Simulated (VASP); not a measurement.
# TiC (Fm-3m) in VASP: a series of runs

The runs below take TiC through elastic constants, with PBEsol.

Program: VASP 6.6.1. These are calculated values, not measurements. Logs are shortened: lines on timing, memory, paths and dates and some standing lists are left out, and cuts for length are marked.

## 1. The cell of the first run

It takes space group Fm-3m (No. 225, cubic). Conventional cell: a = 4.273 Å, b = 4.273 Å, c = 4.273 Å, α = 90.00°, β = 90.00°, γ = 90.00°. Within 2.8 Å of Ti (site symmetry m-3m) lie 6 C at 2.14 Å. C (site symmetry m-3m) has 6 Ti at 2.14 Å within 2.8 Å.

## 2. Elastic constants, PBEsol

The input, INCAR:

```
SYSTEM = TiC
ALGO = Normal
EDIFF = 1E-8
ENCUT = 600
GGA = PS
GGA_COMPAT = .False.
IBRION = 6
ISIF = 3
ISMEAR = -1
LASPH = .True.
LCHARG = .True.
LREAL = .False.
LWAVE = .False.
NBANDS = 15
NELM = 120
NFREE = 2
NSW = 1
POTIM = 0.015
PREC = Accurate
SIGMA = 0.05
```

The input, KPOINTS:

```
k-points
0
Gamma
  18 18 18
  0 0 0
```

The input, POSCAR:

```
TiC
1.0
    0.0000000000      2.1363209177      2.1363209177
    2.1363209177      0.0000000000      2.1363209177
    2.1363209177      2.1363209177      0.0000000000
Ti C
1 1
Direct
    0.0000000000      0.0000000000      0.0000000000
    0.5000000000      0.5000000000      0.5000000000
```

Potentials or basis: VASP PAW PBE potentials, release 64 (Ti_sv, C).

Launch:

```console
> cat potpaw_PBE.64/Ti_sv/POTCAR potpaw_PBE.64/C/POTCAR > POTCAR
> mpirun -np 1 vasp_std > vasp.out
```

OUTCAR:

```text
SYSTEM = TiC
   EDIFF = 1E-8
   ENCUT = 600
   GGA = PS
   IBRION = 6
   ISIF = 3
   ISMEAR = -1
   LASPH = .True.
   LREAL = .False.
   NELM = 120
   NFREE = 2
   NSW = 1
   POTIM = 0.015
   PREC = Accurate

 ion  position               nearest neighbor table
   1  0.000  0.000  0.000-   2 2.14   2 2.14   2 2.14   2 2.14   2 2.14   2 2.14
   2  0.500  0.500  0.500-   1 2.14   1 2.14   1 2.14   1 2.14   1 2.14   1 2.14

  LATTYP: Found a face centered cubic cell.
 ALAT       =     4.2726418354

  Lattice vectors:

 A1 = (   0.0000000000,   2.1363209177,   2.1363209177)
 A2 = (   2.1363209177,   0.0000000000,   2.1363209177)
 A3 = (   2.1363209177,   2.1363209177,   0.0000000000)

Analysis of symmetry for initial positions (statically):
=====================================================================
 Subroutine PRICEL returns:
 Original cell was already a primitive cell.

 Routine SETGRP: Setting up the symmetry group for a
 face centered cubic supercell.

 Subroutine GETGRP returns: Found 48 space group operations
 (whereof 48 operations were pure point group operations)
 out of a pool of 48 trial point group operations.

The static configuration has the point symmetry O_h .

Analysis of symmetry for dynamics (positions and initial velocities):
=====================================================================
 Subroutine PRICEL returns:
 Original cell was already a primitive cell.

 Routine SETGRP: Setting up the symmetry group for a
 face centered cubic supercell.

 Subroutine GETGRP returns: Found 48 space group operations
 (whereof 48 operations were pure point group operations)
 out of a pool of 48 trial point group operations.

The dynamic configuration has the point symmetry O_h .

 Subroutine INISYM returns: Found 48 space group operations
 (whereof 48 operations are pure point group operations),
 and found     1 'primitive' translations

----------------------------------------------------------------------------------------

                                     Primitive cell

  volume of cell :      19.4998

  direct lattice vectors                    reciprocal lattice vectors
     0.000000000  2.136320918  2.136320918    -0.234047233  0.234047233  0.234047233
     2.136320918  0.000000000  2.136320918     0.234047233 -0.234047233  0.234047233
     2.136320918  2.136320918  0.000000000     0.234047233  0.234047233 -0.234047233

  length of vectors
     3.021214015  3.021214015  3.021214015     0.405381699  0.405381699  0.405381699

  position of ions in fractional coordinates (direct lattice)
     0.000000000  0.000000000  0.000000000
     0.500000000  0.500000000  0.500000000

  ion indices of the primitive-cell ions
   primitive index   ion index
                 1           1
                 2           2

----------------------------------------------------------------------------------------

 KPOINTS: k-points

Automatic generation of k-mesh.
 Grid dimensions read from file:
 generate k-points for:   18   18   18

 Generating k-lattice:

  Cartesian coordinates                     Fractional coordinates (reciprocal lattice)
    -0.013002624  0.013002624  0.013002624     0.055555556  0.000000000  0.000000000
     0.013002624 -0.013002624  0.013002624     0.000000000  0.055555556  0.000000000
     0.013002624  0.013002624 -0.013002624     0.000000000  0.000000000  0.055555556

  Length of vectors
     0.022521206  0.022521206  0.022521206

  Shift w.r.t. Gamma in fractional coordinates (k-lattice)
     0.000000000  0.000000000  0.000000000

 Subroutine IBZKPT returns following result:
 ===========================================

 Found    195 irreducible k-points:

 Following reciprocal coordinates:
            Coordinates               Weight
  0.000000  0.000000  0.000000      1.000000
  0.055556  0.000000  0.000000      8.000000
  0.111111  0.000000  0.000000      8.000000
  0.166667  0.000000  0.000000      8.000000
  0.222222  0.000000  0.000000      8.000000
  0.277778  0.000000  0.000000      8.000000
[... 16 lines left out ...]
 -0.277778  0.055556  0.000000     24.000000
 -0.222222  0.055556  0.000000     24.000000
 [... further k-points ...]
   k-points           NKPTS =    195   k-points in BZ     NKDIM =    195   number of bands    NBANDS=     15
   number of dos      NEDOS =    301   number of ions     NIONS =      2
   total plane-waves  NPLWV =  13824
[... 42 lines left out ...]
   AEXX    =    0.0000 exact exchange contribution
   IVDW    =     0    specifies the selected vdW correction
   LEPSILON=     F    determine dielectric tensor
   LRPA    =     F    only Hartree local field effects (RPA)
 finite differences with symmetry
 non-spin polarized calculation
  energy-cutoff  :      600.00
  volume of cell :       19.50
 maximum number of plane-waves:       663
   NGX = 13   NGY = 13   NGZ = 13

--------------------------------------- Ionic step        1  -------------------------------------------

 number of electron      16.0000004 magnetization

 Free energy of the ion-electron system (eV)
  ---------------------------------------------------
  ext. energy  EPLUGINS =         0.00000000
  ---------------------------------------------------
  free energy    TOTEN  =       -19.79957296 eV

  energy without entropy =      -19.79708190  energy(sigma->0) =      -19.79832743

------------------------ aborting loop because EDIFF is reached ----------------------------------------

  FORCE on cell =-STRESS in cart. coord.  units (eV):
  Direction    XX          YY          ZZ          XY          YZ          ZX
  --------------------------------------------------------------------------------------
  -------------------------------------------------------------------------------------
  Total        0.5030468      0.5030468      0.5030468      0.0000000      0.0000000      0.0000000
  in kB       41.3322908     41.3322908     41.3322908      0.0000000      0.0000000      0.0000000
  external PRESSURE =      41.3322908 kB  Pullay stress =       0.0000000 kB
[... 89 lines left out ...]
  FREE ENERGIE OF THE ION-ELECTRON SYSTEM (eV)
  ---------------------------------------------------
  free  energy   TOTEN  =       -19.7835300256 eV

  energy  without entropy=      -19.7810546961  energy(sigma->0) =      -19.78229236

[... ionic steps 4 to 14 ...]

--------------------------------------- Ionic step       15  -------------------------------------------

 number of electron      16.0000002 magnetization

------------------------ aborting loop because EDIFF is reached ----------------------------------------
[... 67 lines left out ...]
--------------------------------------- Ionic step       17  -------------------------------------------

 number of electron      16.0000004 magnetization

 Free energy of the ion-electron system (eV)
  ---------------------------------------------------
  ext. energy  EPLUGINS =         0.00000000
  ---------------------------------------------------
  free energy    TOTEN  =       -19.79835798 eV

  energy without entropy =      -19.79588393  energy(sigma->0) =      -19.79712095

 E-fermi :   9.7911     XC(G=0): -13.0739

 val. band max:        9.7511862615   @ k =   0.2778   0.2222   0.0000
 cond. band min:       9.8011975395   @ k =   0.5000   0.5000   0.0000
 fundamental gap:      0.0500112781
 Fermi energy:         9.7910664662

 k-point     1 :       0.0000    0.0000    0.0000
  band No.  band energies     occupation
      1     -46.4216      2.00000
      2     -22.5254      2.00000
      3     -22.5254      2.00000
      4     -22.5253      2.00000
      5      -2.7673      2.00000
      6      10.4573      0.00000
      7      10.4573      0.00000
      8      10.4660      0.00000
      9      11.4347      0.00000
     10      11.5562      0.00000
     11      11.5562      0.00000
     12      11.6032      0.00000
     13      11.7173      0.00000
     14      20.8795      0.00000
[... 401 lines left out ...]
      2     -22.8111      2.00000
      3     -22.5725      2.00000
      4     -22.5441      2.00000
      5      -1.4270      2.00000
      6       7.0566      2.00000
      7       7.9507      2.00000
      8       8.1925      2.00000
      9      11.3580      0.00000
     10      11.8067      0.00000
     11      12.8458      0.00000
     12      15.2265      0.00000
     13      16.3152      0.00000
     14      21.5111      0.00000
     15      24.4036      0.00000

 [... further k-points ...]

------------------------ aborting loop because EDIFF is reached ----------------------------------------

  FORCE on cell =-STRESS in cart. coord.  units (eV):
  Direction    XX          YY          ZZ          XY          YZ          ZX
  --------------------------------------------------------------------------------------
  -------------------------------------------------------------------------------------
  Total        0.5125382      0.5034009      0.5034009     -0.0000000      0.0000000      0.0000000
  in kB       42.1121450     41.3613883     41.3613883     -0.0000000      0.0000000      0.0000000
  external PRESSURE =      41.6116405 kB  Pullay stress =       0.0000000 kB
[... 17 lines left out ...]
  FREE ENERGIE OF THE ION-ELECTRON SYSTEM (eV)
  ---------------------------------------------------
  free  energy   TOTEN  =       -19.7983579763 eV

  energy  without entropy=      -19.7958839331  energy(sigma->0) =      -19.79712095

 INTERNAL STRAIN TENSORS FROM STRAINED CELLS
 ============================================

 INTERNAL STRAIN TENSOR FOR ION    1 for displacements in x,y,z  (eV/Angst):
          X           Y           Z          XY          YZ          ZX
  --------------------------------------------------------------------------------
  x    -0.00000    -0.00000    -0.00000    -0.00000    -0.00000    -0.00000
  y     0.00000    -0.00000     0.00000     0.00000    -0.00000     0.00000
  z    -0.00000    -0.00000    -0.00000     0.00000    -0.00000    -0.00000

 INTERNAL STRAIN TENSORS FROM DISPLACED ATOMS
 ============================================

 INTERNAL STRAIN TENSOR FOR ION    1 for displacements in x,y,z  (eV/Angst):
          X           Y           Z          XY          YZ          ZX
  --------------------------------------------------------------------------------
  x     0.00000     0.00000     0.00000     0.00000     0.00000     0.00000
  y     0.00000     0.00000     0.00000     0.00000     0.00000     0.00000
  z     0.00000     0.00000     0.00000     0.00000     0.00000     0.00000

 INTERNAL STRAIN TENSOR FOR ION    2 for displacements in x,y,z  (eV/Angst):
          X           Y           Z          XY          YZ          ZX
  --------------------------------------------------------------------------------
  x     0.00000     0.00000     0.00000     0.00000     0.00000     0.00000
  y     0.00000     0.00000     0.00000     0.00000     0.00000     0.00000
  z     0.00000     0.00000     0.00000     0.00000     0.00000     0.00000

 Eigenvectors and eigenvalues of the dynamical matrix
 ----------------------------------------------------

   1 f  =   16.584236 THz   104.201830 2PiTHz  553.190578 cm-1    68.586859 meV
             X         Y         Z           dx          dy          dz
      0.000000  0.000000  0.000000     0.000000    0.447937    0.000000
      2.136321  2.136321  2.136321     0.000000   -0.894065    0.000000
[... 21 lines left out ...]
   6 f/i=    0.002070 THz     0.013007 2PiTHz    0.069054 cm-1     0.008562 meV
             X         Y         Z           dx          dy          dz
      0.000000  0.000000  0.000000     0.000000    0.000000    0.894065
      2.136321  2.136321  2.136321     0.000000    0.000000    0.447937

--------------------------------------------------------------------------------------------------------

 ELASTIC MODULI CONTR FROM IONIC RELAXATION (kBar)
 Direction    XX          YY          ZZ          XY          YZ          ZX
 --------------------------------------------------------------------------------
 XX           0.0000      0.0000      0.0000      0.0000      0.0000      0.0000
 YY           0.0000      0.0000      0.0000      0.0000      0.0000      0.0000
 ZZ           0.0000      0.0000      0.0000      0.0000      0.0000      0.0000
 XY           0.0000      0.0000      0.0000      0.0000      0.0000      0.0000
 YZ           0.0000      0.0000      0.0000      0.0000      0.0000      0.0000
 ZX           0.0000      0.0000      0.0000      0.0000      0.0000      0.0000
 --------------------------------------------------------------------------------

 TOTAL ELASTIC MODULI (kBar)
 Direction    XX          YY          ZZ          XY          YZ          ZX
 --------------------------------------------------------------------------------
 XX        5856.6700   1237.2094   1237.2094      0.0000     -0.0000     -0.0000
 YY        1237.2094   5856.6700   1237.2094     -0.0000      0.0000      0.0000
 ZZ        1237.2094   1237.2094   5856.6700     -0.0000      0.0000      0.0000
 XY           0.0000     -0.0000     -0.0000   1716.6083      0.0000      0.0000
 YZ          -0.0000      0.0000      0.0000      0.0000   1716.6083      0.0000
 ZX          -0.0000      0.0000      0.0000      0.0000      0.0000   1716.6083
 --------------------------------------------------------------------------------
```

Wall time 17 min (1 thread of Intel Xeon 6975P-C (Granite Rapids), shared host); peak memory 0.97 GiB.

What came out:

* Elastic constants C11, C12, C44: 590, 128, 172 GPa
* Voigt bulk modulus: 282 GPa
* Highest phonon frequency at Γ: 553 cm⁻¹

Phonon frequencies in cm⁻¹ (negative: imaginary):
```tsv
q point	frequencies
(0.000, 0.000, 0.000)	0 0 0 553 553 553
```

Elastic tensor in Voigt notation (GPa, in the Cartesian axes of the cell as first typed):
```
590 128 128   0   0   0
128 590 128   0   0   0
128 128 590   0   0   0
  0   0   0 172   0   0
  0   0   0   0 172   0
  0   0   0   0   0 172
```

Clamped-ion elastic tensor (GPa):
```
590 128 128   0   0   0
128 590 128   0   0   0
128 128 590   0   0   0
  0   0   0 172   0   0
  0   0   0   0 172   0
  0   0   0   0   0 172
```

Pressure term: the cell is under a pressure of 4.1 GPa, the mean of the first three numbers on OUTCAR's first "in kB" line. By convention, VASP's IBRION = 6 tables give the curvature of the energy in logarithmic strain, while the moduli and stability follow from the slopes of stress against strain. In a stressed cell the two differ by the pressure in the nine constants of the upper-left block (C11, C12, …, C33). So 4.1 GPa was added to those nine, and the others, such as C44, are unchanged. That makes C11 590 GPa in place of 586, and the Voigt bulk modulus 282 GPa in place of 278. The table in the OUTCAR excerpt is as VASP printed it.

Caveat: the cell is under stress, which shifts elastic constants; the PAW data sets were made with another functional, which shifts forces and pressure a little.

## 3. Elastic constants, PBEsol

This run uses another cell than the first one, of 9.89 Å³/atom.

The input, INCAR:

```
PREC = Accurate ; ENCUT = 600
EDIFF = 1E-8 ; ISMEAR = -1
SIGMA = 0.05 ; LREAL = False
LASPH = True ; NELM = 120
ALGO = Normal ; ISIF = 3
LWAVE = False ; LCHARG = False
GGA = PS ; IBRION = 6
NFREE = 2 ; POTIM = 0.015
NSW = 1 ; GGA_COMPAT = False
```

The input, KPOINTS:

```
Automatic mesh
0
Gamma
  18 18 18
```

The input, POSCAR:

```
TiC
1.0
    0.0000000000      2.1467070539      2.1467070539
    2.1467070539      0.0000000000      2.1467070539
    2.1467070539      2.1467070539      0.0000000000
Ti C
1 1
Direct
    0.0000000000      0.0000000000      0.0000000000
    0.5000000000      0.5000000000      0.5000000000
```

Potentials or basis: VASP PAW PBE potentials, release 64 (Ti_sv, C).

Launch:

```console
> cat potpaw_PBE.64/Ti_sv/POTCAR potpaw_PBE.64/C/POTCAR > POTCAR
> mpirun -np 1 vasp_std > vasp.out
```

Run time: 22 min. Hardware: 1 thread of Intel Xeon Platinum 8559C (Emerald Rapids), shared host; peak memory 0.88 GiB.

The run converged. Its results:

| Property | Result |
| --- | --- |
| Elastic constants C11, C12, C44 | 555, 122, 169 GPa |
| Voigt bulk modulus | 266 GPa |
| Highest phonon frequency at Γ | 539 cm⁻¹ |

Phonon frequencies in cm⁻¹ (negative: imaginary):
| q point | frequencies |
| --- | --- |
| (0.000, 0.000, 0.000) | 0 0 0 539 539 539 |

Elastic tensor in Voigt notation (GPa, in the Cartesian axes of the cell as first typed):
```
555 122 122   0   0   0
122 555 122   0   0   0
122 122 555   0   0   0
  0   0   0 169   0   0
  0   0   0   0 169   0
  0   0   0   0   0 169
```

Clamped-ion elastic tensor (GPa):
```
555 122 122   0   0   0
122 555 122   0   0   0
122 122 555   0   0   0
  0   0   0 169   0   0
  0   0   0   0 169   0
  0   0   0   0   0 169
```

Pressure term: here the cell is under a pressure of 0.14 GPa, so 0.14 GPa was added to the nine constants of the upper-left block (C11, C12, …, C33).

Caveat: the PAW data sets were made with another functional, which shifts forces and pressure a little.
